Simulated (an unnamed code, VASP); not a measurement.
# Si4NiPt3 in VASP and in the unnamed code

```
CELL_PARAMETERS angstrom
3.38309 -3.38349 0.00000
3.38309 3.38349 0.00000
0.00000 0.00000 4.94292
ATOMIC_POSITIONS crystal
Si 0.00000 0.00000 0.14652
Si 0.50000 0.50000 0.17038
Si 0.50000 0.00000 0.83486
Si 0.00000 0.50000 0.83486
Ni 0.00000 0.00000 0.67339
Pt 0.50000 0.50000 0.68051
Pt 0.50000 0.00000 0.32974
Pt 0.00000 0.50000 0.32974
```

Alike in both runs: functional PBE; k mesh 8 × 8 × 8; occupations gaussian, width 0.1 eV; no spin polarisation.

The unnamed code relaxed the structure, and its values are those at the end. VASP's run is a single point on that final structure, the one shown.

|  | VASP | unnamed code |
| --- | --- | --- |
| version | VASP 6.6.1 | unnamed code |
| potentials or method | VASP PAW PBE potentials, release 64 (Si, Ni, Pt), cutoff 520 eV | scalar-relativistic, plane waves, PAW |
| valence electrons in the cell | 56 | 88 |

VASP gave:

```
gap on the k mesh at the Fermi level (eV) : none
pressure (GPa)                            : -0.1
rms of the force components (eV/Å)        : 0.004
```

Task: Which values does the unnamed code return?

Result: gap on the k mesh at the Fermi level (eV): none; pressure (GPa): 0.0; rms of the force components (eV/Å): 0.001.

A gap of «none» marks a metal or a gap that the smearing closes. VASP's potentials hold 56 valence electrons a cell and the unnamed code's 88, so a difference there can come from the potentials and not from the codes.

Spin-orbit coupling is off throughout.

Run times:

- unnamed code: 194 s of wall time on 4 threads of an Intel Xeon at 2.5 GHz (Skylake/Cascade Lake), started by `dft run input.yaml --threads 4 --pin off --max-ram 8192MiB --backend cpu --events-out ev --progress --plain --runs-dir out`.

Each run was timed once on a shared host, so it is rough. The unnamed code's time covers its whole relaxation, of 6 steps. The unnamed code was a development build. These times show the scale of the cost.
